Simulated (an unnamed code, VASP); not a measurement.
Ag: VASP beside the unnamed code

INCAR

```
SYSTEM = Ag
  PREC = Accurate
  ENCUT = 500
  EDIFF = 1E-6
  ISMEAR = 0
  SIGMA = 0.1
  LREAL = .False.
  LASPH = .True.
  NELM = 120
  ALGO = Normal
  ISIF = 2
  LWAVE = .False.
  LCHARG = .True.
  GGA = PS
  LELF = .True.
  LVHAR = .True.
  NBANDS = 12
  GGA_COMPAT = .False.
```

The input KPOINTS:

```
regular mesh
0
Gamma
  9 9 9
  0 0 0
```

POSCAR

```
Ag
1.0
    1.5515052915      0.8957619977      2.0035039937
   -1.5515052915      0.8957619977      2.0035039937
    0.0000000000     -1.7915239954      2.0035039937
Ag
1
Direct
    0.0000000000      0.0000000000      0.0000000000
```

Input for the unnamed code:

```yaml
crystal:
  lattice:
    - [1.5515052915, 0.8957619977, 2.0035039937]
    - [-1.5515052915, 0.8957619977, 2.0035039937]
    - [0.0, -1.7915239954, 2.0035039937]
  atoms:
    - { symbol: Ag, position: [0.0, 0.0, 0.0] }
basis:
  ecutwfc: 420
kpoints:
  mp_grid: { grid: [9, 9, 9] }
hamiltonian:
  xc: pbesol
scf:
  occupations: { method: gaussian, width: 0.1 }
  lower_state_search: "off"
output:
  forces: true
  stress: true
  eigenvalues: true
```

Alike in both runs: task single point; functional PBEsol; k mesh 9 × 9 × 9; occupations gaussian, width 0.1 eV; no spin polarisation.

```csv
,VASP,unnamed code
version,VASP 6.6.1,unnamed code
potentials or method,"VASP PAW PBE potentials, release 64 (Ag), cutoff 500 eV","scalar-relativistic, plane waves, PAW"
valence electrons in the cell,11,19
```

```tsv
	VASP	unnamed code	unnamed code less VASP
gap on the k mesh at the Fermi level (eV)	none	none	-
pressure (GPa)	5.6	5.8	+0.23
traceless stress, the component that is largest in VASP (GPa)	11.81	11.90	+0.097
```

VASP's potentials were made for PBE, not for PBEsol. A gap of «none» marks a metal or a gap that the smearing closes. VASP's potentials hold 11 valence electrons a cell and the unnamed code's 19, so a difference there can come from the potentials and not from the codes.
